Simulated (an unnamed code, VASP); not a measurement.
# Two plane-wave programs on Fe2Pt3

```xyz
5
Lattice="2.1570 1.2453 4.4030 -2.1570 1.2453 4.4030 0.0000 -2.4907 4.4030" Properties=species:S:1:pos:R:3 pbc="T T T"
Fe    0.0000    0.0000    2.6418
Fe    0.0000    0.0000   10.5671
Pt    0.0000    0.0000    0.0000
Pt    0.0000    0.0000    5.2836
Pt    0.0000    0.0000    7.9253
```

Alike in both runs: task single point; functional PBE; k mesh 6 × 6 × 6; occupations gaussian, width 0.1 eV; collinear spin.

```csv
,VASP,unnamed code
version,VASP 6.6.1,unnamed code
potentials or method,"VASP PAW PBE potentials, release 64 (Fe, Pt)","scalar-relativistic, plane waves, PAW"
plane-wave cutoff (eV),520,420
valence electrons in the cell,46,86
```

VASP gave:

```
gap on the k mesh at the Fermi level (eV)                     : none
pressure (GPa)                                                : 7.7
traceless stress, the component that is largest in VASP (GPa) : -0.99
rms of the force components (eV/Å)                            : 0.028
net moment per atom (μB)                                      : 1.35
size of the moment on the site where the two differ most (μB) : 0.28
```

Problem. Which values does the unnamed code return?

Solution. gap on the k mesh at the Fermi level (eV): none; pressure (GPa): 8.1; traceless stress, the component that is largest in VASP (GPa): -1.02; rms of the force components (eV/Å): 0.030; net moment per atom (μB): 1.35; size of the moment on the site where the two differ most (μB): 0.31.

Site moments also hang on the region over which each program counts them. Atom by atom the forces differ by 0.003 eV/Å (rms over components). A gap of «none» marks a metal or a gap that the smearing closes. The functional is the same, so the differences come from potentials, cutoffs and numerics. VASP's potentials hold 46 valence electrons a cell and the unnamed code's 86, so a difference there can come from the potentials and not from the codes.

Neither program's run includes spin-orbit coupling.

How long it took:

|  | VASP | unnamed code |
| --- | --- | --- |
| wall time | not given | 2.8 s |
| run on | 1 core | 4 threads |
| processor | Intel Xeon Platinum 8488C (Sapphire Rapids) | AMD EPYC 9R45 (Zen 5) |
| launch command | `mpirun -np 1 vasp_std > vasp.out` | `dft run input.yaml --threads 4 --pin off --max-ram 8192MiB --backend cpu --events-out ev --progress --plain --runs-dir out` |

Each time is that of a single run on a host shared with other jobs, which can slow it. A time includes anything else that the run computed. The unnamed code was a development build.
